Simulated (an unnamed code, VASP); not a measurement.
# Two plane-wave programs on TiB2

```xyz
3
Lattice="3.0250 0.0000 0.0000 -1.5125 2.6197 0.0000 0.0000 0.0000 3.2237" Properties=species:S:1:pos:R:3 pbc="T T T"
Ti    0.0000    0.0000    0.0000
B     0.0000    1.7465    1.6118
B     1.5125    0.8732    1.6118
```

Alike in both runs: functional r2SCAN; k mesh 21 × 21 × 18; occupations gaussian, width 0.1 eV; no spin polarisation.

The unnamed code relaxed the structure, and its values are those at the end. VASP's run is a single point on that final structure, the one shown.

|  | VASP | unnamed code |
| --- | --- | --- |
| version | VASP 6.6.1 | unnamed code |
| potentials or method | VASP PAW PBE potentials, release 64 (Ti_sv, B) | scalar-relativistic, plane waves, PAW |
| plane-wave cutoff (eV) | 550 | 600 |
| valence electrons in the cell | 18 | 18 |

```tsv
	VASP	unnamed code	unnamed code less VASP
gap on the k mesh at the Fermi level (eV)	none	none	-
pressure (GPa)	0.7	0.0	-0.72
```

VASP's potentials were made for PBE, not for r2SCAN. A gap of «none» marks a metal or a gap that the smearing closes.

How long it took:

|  | unnamed code | VASP |
| --- | --- | --- |
| wall time | 9.2 s | not given |
| run on | 4 threads | 1 core |
| processor | AMD EPYC 9R45 (Zen 5) | virtual AMD Turin |
| launch command | `dft run input.yaml --threads 4 --pin off --max-ram 10240MiB --backend cpu --events-out ev --progress --plain --runs-dir out` | `mpirun -np 1 vasp_std > vasp.out` |

Each run was timed once on a shared host, so it is rough. The unnamed code's time covers its whole relaxation, of 4 steps. The unnamed code was a development build. These times show the scale of the cost.
